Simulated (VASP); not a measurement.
# BeS (F-43m) in VASP: further runs

Aim: see how the results for BeS move with the level of theory and the settings. Levels: PBE-based screened hybrid with 5 % exact exchange, PBE-based screened hybrid with 10 % exact exchange. Tasks: single point.

All numbers are computed with VASP 6.6.1; they aren't measurements. Logs are shortened: lines on timing, memory, paths and dates and some standing lists are left out, and cuts for length are marked.

## Step 1: The cell of the first run

It takes space group F-43m (No. 216, cubic). The conventional cell has a = 4.869 Å, b = 4.869 Å, c = 4.869 Å, α = 90.00°, β = 90.00°, γ = 90.00°. Be (site symmetry -43m) has 4 S at 2.11 Å within 2.8 Å. Within 2.8 Å of S (site symmetry -43m) lie 4 Be at 2.11 Å.

## Step 2: Single point, PBE-based screened hybrid with 5 % exact exchange

File POSCAR:

```
BeS
1.0
    0.0000000000      2.4343062304      2.4343062304
    2.4343062304      0.0000000000      2.4343062304
    2.4343062304      2.4343062304      0.0000000000
Be S
1 1
Direct
    0.0000000000      0.0000000000      0.0000000000
    0.2500000000      0.2500000000      0.2500000000
```

File INCAR.step1:

```
PREC = Accurate
ENCUT = 520
EDIFF = 1E-5
ISMEAR = 0
SIGMA = 0.01
LREAL = F
LASPH = T
NELM = 120
ALGO = Normal
ISIF = 2
LWAVE = T
LCHARG = F
NBANDS = 11
GGA = PE
GGA_COMPAT = F
```

File INCAR.step2:

```
PREC = Accurate
ENCUT = 520
EDIFF = 1E-6
ISMEAR = 0
SIGMA = 0.01
LREAL = F
LASPH = T
NELM = 120
ALGO = Normal
ISIF = 2
LWAVE = F
LCHARG = F
GGA = PE
LHFCALC = T
AEXX = 0.05
HFSCREEN = 0.3
PRECFOCK = Normal
NBANDS = 11
ISTART = 1
GGA_COMPAT = F
```

File KPOINTS:

```
Automatic mesh
0
Gamma
  4 4 4
```

Potentials or basis: VASP PAW PBE potentials, release 64 (Be, S).

Launch:

```
$ cat potpaw_PBE.64/Be/POTCAR potpaw_PBE.64/S/POTCAR > POTCAR
$ cp INCAR.step1 INCAR
$ mpirun -np 1 vasp_std > vasp.out
$ cp INCAR.step2 INCAR
$ mpirun -np 1 vasp_std > vasp.out
```

OUTCAR:

```text
PREC = Accurate
   ENCUT = 520
   EDIFF = 1E-6
   ISMEAR = 0
   LREAL = F
   LASPH = T
   NELM = 120
   ISIF = 2
   GGA = PE
   LHFCALC = T
   AEXX = 0.05
   HFSCREEN = 0.3
   PRECFOCK = Normal
   ISTART = 1

 ion  position               nearest neighbor table
   1  0.000  0.000  0.000-   2 2.11   2 2.11   2 2.11   2 2.11
   2  0.250  0.250  0.250-   1 2.11   1 2.11   1 2.11   1 2.11

  LATTYP: Found a face centered cubic cell.
 ALAT       =     4.8686124608

  Lattice vectors:

 A1 = (   0.0000000000,   2.4343062304,   2.4343062304)
 A2 = (   2.4343062304,   0.0000000000,   2.4343062304)
 A3 = (   2.4343062304,   2.4343062304,   0.0000000000)

Analysis of symmetry for initial positions (statically):
=====================================================================
 Subroutine PRICEL returns:
 Original cell was already a primitive cell.

 Routine SETGRP: Setting up the symmetry group for a
 face centered cubic supercell.

 Subroutine GETGRP returns: Found 24 space group operations
 (whereof 24 operations were pure point group operations)
 out of a pool of 48 trial point group operations.

The static configuration has the point symmetry T_d .

Analysis of symmetry for dynamics (positions and initial velocities):
=====================================================================
 Subroutine PRICEL returns:
 Original cell was already a primitive cell.

 Routine SETGRP: Setting up the symmetry group for a
 face centered cubic supercell.

 Subroutine GETGRP returns: Found 24 space group operations
 (whereof 24 operations were pure point group operations)
 out of a pool of 48 trial point group operations.

The dynamic configuration has the point symmetry T_d .

 Subroutine INISYM returns: Found 24 space group operations
 (whereof 24 operations are pure point group operations),
 and found     1 'primitive' translations

----------------------------------------------------------------------------------------

                                     Primitive cell

  volume of cell :      28.8507

  direct lattice vectors                    reciprocal lattice vectors
     0.000000000  2.434306230  2.434306230    -0.205397330  0.205397330  0.205397330
     2.434306230  0.000000000  2.434306230     0.205397330 -0.205397330  0.205397330
     2.434306230  2.434306230  0.000000000     0.205397330  0.205397330 -0.205397330

  length of vectors
     3.442628886  3.442628886  3.442628886     0.355758611  0.355758611  0.355758611

  position of ions in fractional coordinates (direct lattice)
     0.000000000  0.000000000  0.000000000
     0.250000000  0.250000000  0.250000000

  ion indices of the primitive-cell ions
   primitive index   ion index
                 1           1
                 2           2

----------------------------------------------------------------------------------------

 KPOINTS: Automatic mesh

Automatic generation of k-mesh.
 Grid dimensions read from file:
 generate k-points for:    4    4    4

 Generating k-lattice:

  Cartesian coordinates                     Fractional coordinates (reciprocal lattice)
    -0.051349332  0.051349332  0.051349332     0.250000000  0.000000000  0.000000000
     0.051349332 -0.051349332  0.051349332     0.000000000  0.250000000  0.000000000
     0.051349332  0.051349332 -0.051349332     0.000000000  0.000000000  0.250000000

  Length of vectors
     0.088939653  0.088939653  0.088939653

  Shift w.r.t. Gamma in fractional coordinates (k-lattice)
     0.000000000  0.000000000  0.000000000

 Subroutine IBZKPT returns following result:
 ===========================================

 Found      8 irreducible k-points:

 Following reciprocal coordinates:
            Coordinates               Weight
  0.000000  0.000000  0.000000      1.000000
  0.250000  0.000000  0.000000      8.000000
  0.500000  0.000000  0.000000      4.000000
  0.250000  0.250000  0.000000      6.000000
  0.500000  0.250000  0.000000     24.000000
 -0.250000  0.250000  0.000000     12.000000
  0.500000  0.500000  0.000000      3.000000
 -0.250000  0.500000  0.250000      6.000000
   k-points           NKPTS =      8   k-points in BZ     NKDIM =     64   number of bands    NBANDS=     11
   number of dos      NEDOS =    301   number of ions     NIONS =      2
   total plane-waves  NPLWV =  21952
   dimension x,y,z NGX =    28 NGY =   28 NGZ =   28
   dimension x,y,z NGXF=    56 NGYF=   56 NGZF=   56
   ions per type =               1   1
   NGX,Y,Z   is equivalent  to a cutoff of  13.52, 13.52, 13.52 a.u.
   NGXF,Y,Z  is equivalent  to a cutoff of  27.04, 27.04, 27.04 a.u.
 SYSTEM =  unknown system
   PREC   = accura    normal or accurate (medium, high low for compatibility)
   ISTART =      1    job   : 0-new  1-cont  2-samecut
   ICHARG =      0    charge: 1-file 2-atom 10-const
   ISPIN  =      1    spin polarized calculation?
   LNONCOLLINEAR =      F non collinear calculations
   LSORBIT =      F    spin-orbit coupling
   LASPH  =      T    aspherical Exc in radial PAW
   ENCUT  =  520.0 eV  38.22 Ry    6.18 a.u.   6.40  6.40  6.40*2*pi/ulx,y,z
   NELM   =    120;   NELMIN=  2; NELMDL=  0     # of ELM steps
   EDIFF  = 0.1E-05   stopping-criterion for ELM
   LREAL  =      F    real-space projection
   EDIFFG = 0.1E-04   stopping-criterion for IOM
   NSW    =      0    number of steps for IOM
   IBRION =     -1    ionic relax: 0-MD 1-quasi-New 2-CG
   NFREE  =      0    steps in history (QN), initial steepest desc. (CG)
   ISIF   =      2    stress and relaxation
   ISYM   =      3    0-nonsym 1-usesym 2-fastsym
   POTIM  = 0.5000    time-step for ionic-motion
   TEBEG  =    0.0;   TEEND  =   0.0 temperature during run
   PSTRESS=    0.0 pullay stress
   NELECT =       8.0000    total number of electrons
   NUPDOWN=      -1.0000    fix difference up-down
   EMIN   =  10.00;   EMAX   =-10.00  energy-range for DOS
   EFERMI =   0.00;   METHOD = LEGACY
   ISMEAR =     0;   SIGMA  =   0.01  broadening in eV -4-tet -1-fermi 0-gaus
   EFERMI_NEDOS =   21; number of points for ismear=-14 and -15
   IALGO  =     38    algorithm
   IMIX   =      1    mixing-type and parameters
     AMIX     =   0.40;   BMIX     =  1.00
     AMIX_MAG =   1.60;   BMIX_MAG =  1.00
  volume/ion in A,a.u.               =      14.43        97.35
  Fermi-wavevector in a.u.,A,eV,Ry     =   1.067545  2.017368 15.505918  1.139653
  Thomas-Fermi vector in A             =   2.203165
   LORBIT       =      0    0 simple, 1 ext, 2 COOP (PROOUT), +10 PAW based schemes
   GGA     = PE    functional components
   LHFCALC =     T    Hartree Fock is set to
   PRECFOCK=normal    Normal, Fast or Accurate (Low or Medium for compatibility)
   ENCUT4O =  -1.0   cutoff for four orbital integrals eV
   NKREDX  =     1    reduce k-point grid by
   NKREDY  =     1    reduce k-point grid by
   NKREDZ  =     1    reduce k-point grid by
   AEXX    =    0.0500 exact exchange contribution
   HFSCREEN=    0.3000 screening length (either q_TF or 0.3 A-1)
   HFSCREENC=   0.3000 screening length for correlation (either q_TF or 0.3 A-1)
   ENCUTFOCK=  -1.0 apply spherical cutoff to Coloumb kernel
   IVDW    =     0    specifies the selected vdW correction
   LEPSILON=     F    determine dielectric tensor
   LRPA    =     F    only Hartree local field effects (RPA)
 non-spin polarized calculation
 Gauss-broadening in eV      SIGMA  =   0.01
  energy-cutoff  :      520.00
  volume of cell :       28.85
 maximum number of plane-waves:       784
 NGX is ok and might be reduce to    28

 number of electron       7.9999999 magnetization

 Free energy of the ion-electron system (eV)
  ---------------------------------------------------
  ext. energy  EPLUGINS =         0.00000000
  ---------------------------------------------------
  free energy    TOTEN  =       -10.19160326 eV

  energy without entropy =      -10.19160326  energy(sigma->0) =      -10.19160326

 E-fermi :   4.0226     XC(G=0):  -9.3760

 val. band max:        3.9723543646   @ k =   0.0000   0.0000   0.0000
 cond. band min:       7.2432710822   @ k =   0.5000   0.5000   0.0000
 fundamental gap:      3.2709167176
 Fermi energy:         4.0225845657

 k-point     1 :       0.0000    0.0000    0.0000
  band No.  band energies     occupation
      1      -9.9061      2.00000
      2       3.9724      2.00000
      3       3.9724      2.00000
      4       3.9724      2.00000
      5       9.8253      0.00000
      6       9.8253      0.00000
      7       9.8253      0.00000
      8       9.9484      0.00000
      9      16.9923      0.00000
     10      16.9923      0.00000
     11      18.9725      0.00000

 k-point     2 :       0.2500    0.0000    0.0000
  band No.  band energies     occupation
      1      -9.2371      2.00000
      2       0.6520      2.00000
      3       3.3767      2.00000
      4       3.3767      2.00000
      5       9.6683      0.00000
      6      10.7263      0.00000
      7      10.7263      0.00000
      8      13.3810      0.00000
      9      16.0567      0.00000
     10      16.0567      0.00000
     11      18.3896      0.00000

 k-point     3 :       0.5000    0.0000    0.0000
  band No.  band energies     occupation
      1      -8.2921      2.00000
      2      -1.8469      2.00000
      3       2.9365      2.00000
      4       2.9365      2.00000
      5       9.5806      0.00000
      6      10.7190      0.00000
      7      10.7190      0.00000
      8      15.3404      0.00000
      9      19.1235      0.00000
     10      19.1235      0.00000
     11      19.3132      0.00000
[... 43 lines left out ...]
 k-point     7 :       0.5000    0.5000    0.0000
  band No.  band energies     occupation
      1      -7.7476      2.00000
      2      -1.0857      2.00000
      3       1.3252      2.00000
      4       1.3252      2.00000
      5       7.2433      0.00000
      6       9.0512      0.00000
      7      16.9450      0.00000
      8      16.9450      0.00000
      9      19.6635      0.00000
     10      20.5845      0.00000
     11      21.0723      0.00000

 k-point     8 :      -0.2500    0.5000    0.2500
  band No.  band energies     occupation
      1      -7.6940      2.00000
      2      -0.3236      2.00000
      3       0.1019      2.00000
      4       0.6318      2.00000
      5      10.6007      0.00000
      6      12.2669      0.00000
      7      12.5829      0.00000
      8      12.9924      0.00000
      9      18.5593      0.00000
     10      18.5642      0.00000
     11      21.2659      0.00000

------------------------ aborting loop because EDIFF is reached ----------------------------------------

  FORCE on cell =-STRESS in cart. coord.  units (eV):
  Direction    XX          YY          ZZ          XY          YZ          ZX
  --------------------------------------------------------------------------------------
  -------------------------------------------------------------------------------------
  Total        0.1222765      0.1222765      0.1222765     -0.0000000      0.0000000     -0.0000000
  in kB        6.7904380      6.7904380      6.7904380     -0.0000000      0.0000000     -0.0000000
  external PRESSURE =       6.7904380 kB  Pullay stress =       0.0000000 kB

 VOLUME and BASIS-vectors are now :
 -----------------------------------------------------------------------------
  energy-cutoff  :      520.00
  volume of cell :       28.85
      direct lattice vectors                 reciprocal lattice vectors
     0.000000000  2.434306230  2.434306230    -0.205397330  0.205397330  0.205397330
     2.434306230  0.000000000  2.434306230     0.205397330 -0.205397330  0.205397330
     2.434306230  2.434306230  0.000000000     0.205397330  0.205397330 -0.205397330

 POSITION                                       TOTAL-FORCE (eV/Angst)
 -----------------------------------------------------------------------------------
      0.00000      0.00000      0.00000         0.000000      0.000000      0.000000
      1.21715      1.21715      1.21715        -0.000000     -0.000000     -0.000000
 -----------------------------------------------------------------------------------
    total drift:                               -0.000000      0.000000      0.000000

  FREE ENERGIE OF THE ION-ELECTRON SYSTEM (eV)
  ---------------------------------------------------
  free  energy   TOTEN  =       -10.1916032577 eV

  energy  without entropy=      -10.1916032577  energy(sigma->0) =      -10.19160326
```

It took 1.7 min on 1 thread of Intel Xeon 8259CL, shared host; peak memory 0.25 GiB.

What came out:

| Item | Value |
| --- | --- |
| Free energy | -10.1916 eV |
| Pressure | 0.7 GPa |
| Band gap on the k mesh | 3.27 eV (least direct gap 5.85 eV) |

Caveat: the k points lie up to 0.56 Å⁻¹ apart; the PAW data sets were made with another functional, which shifts forces and pressure a little. A k mesh can miss the band edges.

(Part 1 of 2 ends here.)
